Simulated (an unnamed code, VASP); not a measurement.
**One calculation of Ge2Sb2O, two programs**

```
Ge Sb O
1.0
    -2.87375    2.87375    3.55586
     2.87375   -2.87375    3.55586
     2.87375    2.87375   -3.55586
Ge Sb O
2 2 1
Direct
  0.75000 0.25000 0.50000
  0.25000 0.75000 0.50000
  0.71892 0.71892 0.00000
  0.28108 0.28108 0.00000
  0.00000 0.00000 0.00000
```

Change from the starting cell: species swapped into the EuGe2Au2 type (I4/mmm, No. 139).

Alike in both runs: functional PBE; k mesh 6 × 6 × 6; occupations gaussian, width 0.1 eV; no spin polarisation.

The unnamed code relaxed the structure, and its values are those at the end. VASP's run is a single point on that final structure, the one shown.

|  | VASP | unnamed code |
| --- | --- | --- |
| version | VASP 6.6.1 | unnamed code |
| potentials or method | VASP PAW PBE potentials, release 64 (Ge_d, Sb, O) | scalar-relativistic, plane waves, PAW |
| plane-wave cutoff (eV) | 520 | 420 |
| valence electrons in the cell | 44 | 64 |

VASP gave:

```
gap on the k mesh at the Fermi level (eV) : none
pressure (GPa)                            : 0.1
rms of the force components (eV/Å)        : 0.018
```

Task: Estimate the unnamed code's values.

Result: gap on the k mesh at the Fermi level (eV): none; pressure (GPa): 0.1; rms of the force components (eV/Å): 0.007.

A gap of «none» marks a metal or a gap that the smearing closes. With one functional, cell and mesh, what is left measures potentials, basis and numerics. VASP's potentials hold 44 valence electrons a cell and the unnamed code's 64, so a difference there can come from the potentials and not from the codes.

Spin-orbit coupling is off throughout.

Cost of the runs:

- unnamed code: 139 s of wall time on 1 thread of an Intel Xeon Platinum 8259CL (Skylake/Cascade Lake), started by `dft run input.yaml --threads 1 --pin off --max-ram 2560MiB --backend cpu --events-out ev --progress --plain --runs-dir out`.

Each time is that of a single run on a host shared with other jobs, which can slow it. The unnamed code's time covers its whole relaxation, of 20 steps. The unnamed code was a development build.
